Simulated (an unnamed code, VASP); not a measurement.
## One calculation of La4HfO, two programs

```xyz
6
Lattice="0.0000 4.1400 4.1400 4.1400 0.0000 4.1400 4.1400 4.1400 0.0000" Properties=species:S:1:pos:R:3 pbc="T T T"
La    5.1777    5.1777    5.1777
La    3.1024    3.1024    5.1777
La    3.1024    5.1777    3.1024
La    5.1777    3.1024    3.1024
Hf    2.0700    2.0700    2.0700
O     0.0000    0.0000    0.0000
```

Change from the starting cell: species swapped into the YbCdCu4 type (F-43m, No. 216).

Alike in both runs: task relaxation of cell and atoms; functional PBE; k mesh 4 × 4 × 4; occupations gaussian, width 0.1 eV; no spin polarisation.

|  | VASP | unnamed code |
| --- | --- | --- |
| version | VASP 6.6.1 | unnamed code |
| potentials or method | VASP PAW PBE potentials, release 64 (La, Hf_pv, O), cutoff 600 eV | scalar-relativistic, plane waves, PAW |
| valence electrons in the cell | 60 | 76 |

The unnamed code gave:

- gap on the k mesh at the Fermi level, each at its own relaxed structure (eV): none
- relaxed volume (Å³/atom): 29.96
- relaxed cell length with the largest relative difference (Å): 6.335

What did VASP give for the same quantities?

gap on the k mesh at the Fermi level, each at its own relaxed structure (eV): none; relaxed volume (Å³/atom): 29.91; relaxed cell length with the largest relative difference (Å): 6.331.

A gap of «none» marks a metal or a gap that the smearing closes. VASP's potentials hold 60 valence electrons a cell and the unnamed code's 76, so a difference there can come from the potentials and not from the codes.

Spin-orbit coupling is off throughout. Noted on VASP's run: the volume moved by over 15 %.

Run times:

- unnamed code: 22 s of wall time on 1 thread of an AMD EPYC 9R45 (Zen 5), started by `dft run input.yaml --threads 1 --pin off --max-ram 2560MiB --backend cpu --events-out ev --progress --plain --runs-dir out`.

Each time is that of a single run on a host shared with other jobs, which can slow it. The unnamed code's time covers its whole relaxation, of 7 steps. The unnamed code was a development build.
